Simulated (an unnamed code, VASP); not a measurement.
Two plane-wave programs on Sc3Ge

```
Sc Ge
1.0
     0.00000    3.45198    3.45198
     3.45198    0.00000    3.45198
     3.45198    3.45198    0.00000
Sc Ge
3 1
Cartesian
  1.7260 1.7260 1.7260
  5.1780 5.1780 5.1780
  3.4520 3.4520 3.4520
  0.0000 0.0000 0.0000
```

Change from the starting cell: species swapped into the Na3In type (Fm-3m, No. 225).

Alike in both runs: functional PBE; k mesh 4 × 4 × 4; occupations gaussian, width 0.1 eV; no spin polarisation.

The unnamed code relaxed the structure, and its values are those at the end. VASP's run is a single point on that final structure, the one shown.

```csv
,VASP,unnamed code
version,VASP 6.6.1,unnamed code
potentials or method,"VASP PAW PBE potentials, release 64 (Sc_sv, Ge_d)","scalar-relativistic, plane waves, PAW"
plane-wave cutoff (eV),520,420
valence electrons in the cell,47,47
```

|  | VASP | unnamed code | unnamed code less VASP |
| --- | --- | --- | --- |
| gap on the k mesh at the Fermi level (eV) | none | none | - |
| pressure (GPa) | 0.0 | -0.1 | -0.09 |

A gap of «none» marks a metal or a gap that the smearing closes. With one functional, cell and mesh, what is left measures potentials, basis and numerics.

The k mesh is coarse, so the values compare programs but aren't converged.

How long it took:

- unnamed code: 8.9 s of wall time on 1 thread of an Arm Neoverse V1, started by `dft run input.yaml --threads 1 --pin off --max-ram 2560MiB --backend cpu --events-out ev --progress --plain --runs-dir out`.

Each run was timed once on a host shared with other jobs, which can slow it. The unnamed code's time covers its whole relaxation, of 5 steps. The unnamed code was a development build. These times show the scale of the cost.
